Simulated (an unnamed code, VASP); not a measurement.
Two plane-wave programs on MgSe

File POSCAR:

```
MgSe
1.0
    0.0000000000      2.9646519601      2.9646519601
    2.9646519601      0.0000000000      2.9646519601
    2.9646519601      2.9646519601      0.0000000000
Mg Se
1 1
Direct
    0.0000000000      0.0000000000      0.0000000000
    0.2500000000      0.2500000000      0.2500000000
```

File INCAR.step1:

```
SYSTEM = MgSe
PREC = Accurate ; ENCUT = 520
EDIFF = 1E-5 ; ISMEAR = 0
SIGMA = 0.01 ; LREAL = .False.
LASPH = .True. ; NELM = 120
ALGO = Normal ; ISIF = 2
LWAVE = .True. ; LCHARG = .False.
NBANDS = 11 ; GGA = PE
GGA_COMPAT = .False.
```

The input INCAR.step2:

```
SYSTEM = MgSe
PREC = Accurate ; ENCUT = 520
EDIFF = 1E-6 ; ISMEAR = 0
SIGMA = 0.01 ; LREAL = .False.
LASPH = .True. ; NELM = 120
ALGO = Normal ; ISIF = 2
LWAVE = .False. ; LCHARG = .False.
GGA = PE ; LHFCALC = .True.
HFSCREEN = 0.2079 ; PRECFOCK = Normal
NBANDS = 11 ; ISTART = 1
GGA_COMPAT = .False.
```

File KPOINTS:

```
regular mesh
0
Gamma
  6 6 6
  0 0 0
```

Input for the unnamed code:

```yaml
crystal:
  lattice:
    - [0.0, 2.9646519601, 2.9646519601]
    - [2.9646519601, 0.0, 2.9646519601]
    - [2.9646519601, 2.9646519601, 0.0]
  atoms:
    - { symbol: Mg, position: [0.0, 0.0, 0.0] }
    - { symbol: Se, position: [0.25, 0.25, 0.25] }
basis:
  ecutwfc: 420
kpoints:
  mp_grid: { grid: [6, 6, 6] }
  band_path:
    path:
      - [0.0, 0.0, 0.0]
      - [-0.5, -0.5, 0.0]
      - [-0.375, -0.375, 0.25]
      - [-0.375, 0.0, 0.375]
      - [0.0, 0.0, 0.5]
      - [-0.5, -0.25, 0.25]
    npoints: 1
hamiltonian:
  xc: hse06
  pseudopotentials: { kind: paw, paw: { folder: soft_1 } }
scf:
  occupations: { method: fixed }
  n_extra_bands: 4
output:
  forces: true
  stress: true
  eigenvalues: true
```

Alike in both runs: task single point; functional HSE06; k mesh 6 × 6 × 6; no spin polarisation.

|  | VASP | unnamed code |
| --- | --- | --- |
| version | VASP 6.6.1 | unnamed code |
| potentials or method | VASP PAW PBE potentials, release 64 (Mg, Se) | scalar-relativistic, plane waves, PAW |
| plane-wave cutoff (eV) | 520 | 420 |
| occupations | gaussian, width 0.01 eV | fixed |
| valence electrons in the cell | 8 | 26 |

VASP gave:

| Property | Result |
| --- | --- |
| gap on the k mesh at the Fermi level (eV) | 3.65 |
| least direct gap on the mesh (eV) | 3.65 |
| pressure (GPa) | 0.4 |

Problem. Estimate the unnamed code's values.

Solution. gap on the k mesh at the Fermi level (eV): 3.66; least direct gap on the mesh (eV): 3.66; pressure (GPa): 0.6.

VASP's potentials hold 8 valence electrons a cell and the unnamed code's 26, so a difference there can come from the potentials and not from the codes. The unnamed code's warnings: stress exchange threshold loose, stress scf threshold loose.

Time and hardware:

|  | unnamed code | VASP |
| --- | --- | --- |
| wall time | 89 s | not given |
| run on | 2 threads | 1 core |
| processor | Intel Xeon Platinum 8259CL (Skylake/Cascade Lake) | virtual AMD Turin |
| launch command | `dft run input.yaml --threads 2 --pin off --max-ram 5120MiB --backend cpu --events-out ev --progress --plain --runs-dir out` | `mpirun -np 1 vasp_std > vasp.out` |

Each run was timed once on a host shared with other jobs, which can slow it. A time includes anything else that the run computed. The unnamed code was a development build. These times show the scale of the cost.
